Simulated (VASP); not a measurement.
# AlAs in VASP: notebook

Runs on AlAs. Level: PBE+D3(BJ). Tasks: single point.

Program: VASP 6.6.1. These are calculated values, not measurements. Logs are shortened: lines on timing, memory, paths and dates and some standing lists are left out, and cuts for length are marked.

### 1 The cell of the first run

The cell holds a slab with vacuum, 4 atoms: a = 4.038 Å, b = 4.038 Å, c = 18.417 Å, α = 90.00°, β = 90.00°, γ = 120.00°.

### 2 Single point, PBE+D3(BJ)

The input, INCAR:

```
SYSTEM = AlAs
PREC     = Accurate       ! precision mode
ENCUT    = 400            ! plane-wave cutoff, eV
EDIFF    = 1E-6           ! SCF threshold, eV
ISMEAR   = 0              ! smearing method
SIGMA    = 0.05           ! smearing width, eV
LREAL    = .FALSE.        ! projectors in reciprocal space
LASPH    = .TRUE.         ! aspherical terms in the spheres
NELM     = 120            ! most SCF steps
ALGO     = Normal         ! electronic algorithm
ISIF     = 2              ! what is computed and relaxed
LWAVE    = .FALSE.        ! write WAVECAR
LCHARG   = .FALSE.        ! write CHGCAR
LDIPOL   = .TRUE.       
IDIPOL   = 3            
DIPOL    = 0.5 0.5 0.407
GGA      = PE             ! functional
IVDW     = 12             ! dispersion correction
NBANDS   = 16             ! bands
GGA_COMPAT= .FALSE.      
NELMDL   = -8
```

The input, KPOINTS:

```
regular mesh
0
G
  9 9 1
  0 0 0
```

The input, POSCAR:

```
AlAs
1.0
    4.0381638309      0.0000000000      0.0000000000
   -2.0190819154      3.4971524622      0.0000000000
    0.0000000000      0.0000000000     18.4172773539
Al As
2 2
Direct
    0.3333333333      0.6666666667      0.2692384212
    0.0000000000      1.0000000000      0.5694260423
    0.6666666667      0.3333333333      0.2443357894
    0.3333333333      0.6666666667      0.5445234105
```

Potentials or basis: VASP PAW PBE potentials, release 64 (Al, As).

The run is started by

```bash
$ cat potpaw_PBE.64/Al/POTCAR potpaw_PBE.64/As/POTCAR > POTCAR
$ mpirun -np 1 vasp_std > vasp.out
```

OUTCAR:

```text
SYSTEM = AlAs
   PREC = Accurate
   ENCUT = 400
   EDIFF = 1E-6
   ISMEAR = 0
   LREAL = .FALSE.
   LASPH = .TRUE.
   NELM = 120
   ISIF = 2
   GGA = PE
   IVDW = 12
   NELMDL = -8
 IVDW          = 12

 ion  position               nearest neighbor table
   1  0.333  0.667  0.269-   3 2.38   3 2.38   3 2.38
   2  0.000  0.000  0.569-   4 2.38   4 2.38   4 2.38
   3  0.667  0.333  0.244-   1 2.38   1 2.38   1 2.38
   4  0.333  0.667  0.545-   2 2.38   2 2.38   2 2.38

  LATTYP: Found a hexagonal cell.
 ALAT       =     4.0381638309
 C/A-ratio  =     4.5608048918

  Lattice vectors:

 A1 = (   4.0381638309,   0.0000000000,   0.0000000000)
 A2 = (  -2.0190819154,   3.4971524622,   0.0000000000)
 A3 = (   0.0000000000,   0.0000000000,  18.4172773539)

Analysis of symmetry for initial positions (statically):
=====================================================================
 Subroutine PRICEL returns:
 Original cell was already a primitive cell.

 Routine SETGRP: Setting up the symmetry group for a
 hexagonal supercell.

 Subroutine GETGRP returns: Found  6 space group operations
 (whereof  6 operations were pure point group operations)
 out of a pool of 24 trial point group operations.

The static configuration has the point symmetry C_3v.

Analysis of symmetry for dynamics (positions and initial velocities):
=====================================================================
 Subroutine PRICEL returns:
 Original cell was already a primitive cell.

 Routine SETGRP: Setting up the symmetry group for a
 hexagonal supercell.

 Subroutine GETGRP returns: Found  6 space group operations
 (whereof  6 operations were pure point group operations)
 out of a pool of 24 trial point group operations.

The dynamic configuration has the point symmetry C_3v.

 Subroutine INISYM returns: Found  6 space group operations
 (whereof  6 operations are pure point group operations),
 and found     1 'primitive' translations

----------------------------------------------------------------------------------------

                                     Primitive cell

  volume of cell :     260.0902

  direct lattice vectors                    reciprocal lattice vectors
     4.038163831  0.000000000  0.000000000     0.247637303  0.142973464  0.000000000
    -2.019081915  3.497152462  0.000000000     0.000000000  0.285946927  0.000000000
     0.000000000  0.000000000 18.417277354     0.000000000  0.000000000  0.054296842

  length of vectors
     4.038163831  4.038163831 18.417277354     0.285946927  0.285946927  0.054296842

  position of ions in fractional coordinates (direct lattice)
     0.333333333  0.666666667  0.269238421
     0.000000000  0.000000000  0.569426042
     0.666666667  0.333333333  0.244335789
     0.333333333  0.666666667  0.544523410

  ion indices of the primitive-cell ions
   primitive index   ion index
                 1           1
                 2           2
                 3           3
                 4           4

----------------------------------------------------------------------------------------

 KPOINTS: regular mesh

Automatic generation of k-mesh.
 Grid dimensions read from file:
 generate k-points for:    9    9    1

 Generating k-lattice:

  Cartesian coordinates                     Fractional coordinates (reciprocal lattice)
     0.027515256  0.015885940  0.000000000     0.111111111  0.000000000  0.000000000
     0.000000000  0.031771881  0.000000000     0.000000000  0.111111111  0.000000000
     0.000000000  0.000000000  0.054296842     0.000000000  0.000000000  1.000000000

  Length of vectors
     0.031771881  0.031771881  0.054296842

  Shift w.r.t. Gamma in fractional coordinates (k-lattice)
     0.000000000  0.000000000  0.000000000

 Subroutine IBZKPT returns following result:
 ===========================================

 Found     12 irreducible k-points:

 Following reciprocal coordinates:
            Coordinates               Weight
  0.000000  0.000000  0.000000      1.000000
  0.111111 -0.000000  0.000000      6.000000
  0.222222 -0.000000  0.000000      6.000000
  0.333333  0.000000  0.000000      6.000000
  0.444444 -0.000000  0.000000      6.000000
  0.111111  0.111111  0.000000      6.000000
  0.222222  0.111111  0.000000     12.000000
  0.333333  0.111111  0.000000     12.000000
  0.444444  0.111111  0.000000      6.000000
  0.222222  0.222222  0.000000      6.000000
  0.333333  0.222222  0.000000     12.000000
  0.333333  0.333333  0.000000      2.000000
   k-points           NKPTS =     12   k-points in BZ     NKDIM =     12   number of bands    NBANDS=     16
   number of dos      NEDOS =    301   number of ions     NIONS =      4
   total plane-waves  NPLWV =  94080
   dimension x,y,z NGX =    28 NGY =   28 NGZ =  120
   dimension x,y,z NGXF=    56 NGYF=   56 NGZF=  240
   ions per type =               2   2
   NGX,Y,Z   is equivalent  to a cutoff of  11.53, 11.53, 10.83 a.u.
   NGXF,Y,Z  is equivalent  to a cutoff of  23.05, 23.05, 21.66 a.u.
 SYSTEM =  AlAs
   PREC   = accura    normal or accurate (medium, high low for compatibility)
   ISTART =      0    job   : 0-new  1-cont  2-samecut
   ICHARG =      2    charge: 1-file 2-atom 10-const
   ISPIN  =      1    spin polarized calculation?
   LNONCOLLINEAR =      F non collinear calculations
   LSORBIT =      F    spin-orbit coupling
   LASPH  =      T    aspherical Exc in radial PAW
   ENCUT  =  400.0 eV  29.40 Ry    5.42 a.u.   6.59  6.59 30.03*2*pi/ulx,y,z
   NELM   =    120;   NELMIN=  2; NELMDL= -8     # of ELM steps
   EDIFF  = 0.1E-05   stopping-criterion for ELM
   LREAL  =      F    real-space projection
   EDIFFG = 0.1E-04   stopping-criterion for IOM
   NSW    =      0    number of steps for IOM
   IBRION =     -1    ionic relax: 0-MD 1-quasi-New 2-CG
   NFREE  =      0    steps in history (QN), initial steepest desc. (CG)
   ISIF   =      2    stress and relaxation
   ISYM   =      2    0-nonsym 1-usesym 2-fastsym
   POTIM  = 0.5000    time-step for ionic-motion
   TEBEG  =    0.0;   TEEND  =   0.0 temperature during run
   PSTRESS=    0.0 pullay stress
   NELECT =      16.0000    total number of electrons
   NUPDOWN=      -1.0000    fix difference up-down
   EMIN   =  10.00;   EMAX   =-10.00  energy-range for DOS
   EFERMI =   0.00;   METHOD = LEGACY
   ISMEAR =     0;   SIGMA  =   0.05  broadening in eV -4-tet -1-fermi 0-gaus
   EFERMI_NEDOS =   21; number of points for ismear=-14 and -15
   IALGO  =     38    algorithm
   IMIX   =      4    mixing-type and parameters
     AMIX     =   0.40;   BMIX     =  1.00
     AMIX_MAG =   1.60;   BMIX_MAG =  1.00
  volume/ion in A,a.u.               =      65.02       438.79
  Fermi-wavevector in a.u.,A,eV,Ry     =   0.646259  1.221253  5.682489  0.417651
  Thomas-Fermi vector in A             =   1.714184
   LORBIT       =      0    0 simple, 1 ext, 2 COOP (PROOUT), +10 PAW based schemes
   GGA     = PE    functional components
   LHFCALC =     F    Hartree Fock is set to
   AEXX    =    0.0000 exact exchange contribution
   IVDW    =    12    specifies the selected vdW correction
   LEPSILON=     F    determine dielectric tensor
   LRPA    =     F    only Hartree local field effects (RPA)
 non-spin polarized calculation
 Gauss-broadening in eV      SIGMA  =   0.05
  energy-cutoff  :      400.00
  volume of cell :      260.09
 maximum number of plane-waves:      4789
 NGX is ok and might be reduce to    28
   NGX = 13   NGY = 13   NGZ = 61

 number of electron      15.9999999 magnetization

 dipolmoment           0.000000      0.000000     -0.131597 electrons x Angstroem

 Free energy of the ion-electron system (eV)
  ---------------------------------------------------
  ext. energy  EPLUGINS =         0.00000000
  ---------------------------------------------------
  free energy    TOTEN  =       -16.76674696 eV

  energy without entropy =      -16.76674696  energy(sigma->0) =      -16.76674696

 E-fermi :  -1.3962     XC(G=0):  -4.2534

 val. band max:       -1.6345772873   @ k =   0.3333   0.3333   0.0000
 cond. band min:      -0.6917907643   @ k =   0.0000   0.0000   0.0000
 fundamental gap:      0.9427865230
 Fermi energy:        -1.3962142567

 k-point     1 :       0.0000    0.0000    0.0000
  band No.  band energies     occupation
      1     -13.3673      2.00000
      2     -12.5088      2.00000
      3      -4.5801      2.00000
      4      -3.6872      2.00000
      5      -3.0210      2.00000
      6      -3.0210      2.00000
[... 8 lines left out ...]
     15       3.0171      0.00000
     16       3.1440      0.00000

 k-point     2 :       0.1111   -0.0000    0.0000
  band No.  band energies     occupation
      1     -13.2682      2.00000
      2     -12.4097      2.00000
      3      -4.5629      2.00000
      4      -3.8582      2.00000
      5      -3.6493      2.00000
      6      -3.1931      2.00000
[... 8 lines left out ...]
     15       3.0402      0.00000
     16       3.1521      0.00000

 k-point     3 :       0.2222   -0.0000    0.0000
  band No.  band energies     occupation
      1     -12.9902      2.00000
      2     -12.1316      2.00000
      3      -5.5199      2.00000
      4      -4.6652      2.00000
      5      -3.9633      2.00000
      6      -3.5602      2.00000
[... 8 lines left out ...]
     15       3.7743      0.00000
     16       3.8196      0.00000
[... 134 lines left out ...]
 k-point    11 :       0.3333    0.2222    0.0000
  band No.  band energies     occupation
      1     -12.1598      2.00000
      2     -11.3007      2.00000
      3      -7.3861      2.00000
      4      -6.5289      2.00000
      5      -5.3205      2.00000
      6      -4.4636      2.00000
[... 8 lines left out ...]
     15       4.1519      0.00000
     16       4.7517      0.00000

 k-point    12 :       0.3333    0.3333    0.0000
  band No.  band energies     occupation
      1     -12.0664      2.00000
      2     -11.2073      2.00000
      3      -7.4130      2.00000
      4      -6.5557      2.00000
      5      -5.6996      2.00000
      6      -4.8429      2.00000
[... 8 lines left out ...]
     15       4.5862      0.00000
     16       4.8413      0.00000

------------------------ aborting loop because EDIFF is reached ----------------------------------------

 vacuum level on the upper side and lower side of the slab       (xc-potential included)        -1.027         0.606

 Edisp (eV)   -0.60013

 E8    (eV) :    -0.2676

  FORCE on cell =-STRESS in cart. coord.  units (eV):
  Direction    XX          YY          ZZ          XY          YZ          ZX
  --------------------------------------------------------------------------------------
  -------------------------------------------------------------------------------------
  Total       0.08887     0.08887    -0.39199     0.00000    -0.00000    -0.00000
  in kB       0.54745     0.54745    -2.41471     0.00000    -0.00000    -0.00000
  external pressure =       -0.44 kB  Pullay stress =        0.00 kB

 VOLUME and BASIS-vectors are now :
 -----------------------------------------------------------------------------
  energy-cutoff  :      400.00
  volume of cell :      260.09
      direct lattice vectors                 reciprocal lattice vectors
     4.038163831  0.000000000  0.000000000     0.247637303  0.142973464  0.000000000
    -2.019081915  3.497152462  0.000000000     0.000000000  0.285946927  0.000000000
     0.000000000  0.000000000 18.417277354     0.000000000  0.000000000  0.054296842

 POSITION                                       TOTAL-FORCE (eV/Angst)
 -----------------------------------------------------------------------------------
     -0.00000      2.33143      4.95864        -0.000000      0.000000      0.050328
      0.00000      0.00000     10.48728        -0.000000      0.000000     -0.021424
      2.01908      1.16572      4.50000        -0.000000      0.000000      0.018964
     -0.00000      2.33143     10.02864         0.000000     -0.000000     -0.047868
 -----------------------------------------------------------------------------------
    total drift:                                0.000000     -0.000000      0.000040

  FREE ENERGIE OF THE ION-ELECTRON SYSTEM (eV)
  ---------------------------------------------------
  free  energy   TOTEN  =       -17.3668728296 eV

  energy  without entropy=      -17.3668728296  energy(sigma->0) =      -17.36687283

 vacuum level on the upper side and lower side of the slab         2.084         3.787
```

It took 28 s on 1 thread of Intel Xeon 6975P-C (Granite Rapids), shared host; peak memory 0.29 GiB.

What came out:

```yaml
Free_energy: -17.3669 eV
Largest_force: 0.050 eV/Å
Band_gap_on_the_k_mesh: 0.94 eV (least direct gap 1.29 eV)
Dispersion_energy_per_atom: -0.150 eV
```

Forces in eV/Å, atoms in the order of the input:
```
Al   0.000  0.000  0.050
Al   0.000  0.000 -0.021
As   0.000  0.000  0.019
As   0.000  0.000 -0.048
```

Levels at points of the mesh, in eV from the valence-band top:
| k point | band 4 | band 5 | band 6 | band 7 | band 8 | band 9 | band 10 | band 11 | band 12 | band 13 |
| --- | --- | --- | --- | --- | --- | --- | --- | --- | --- | --- |
| (0.00, 0.00, 0.00) | -2.05 | -1.39 | -1.39 | -0.53 | -0.53 | 0.94 | 1.82 | 2.86 | 3.92 | 3.92 |

[end of part 1 of 2]
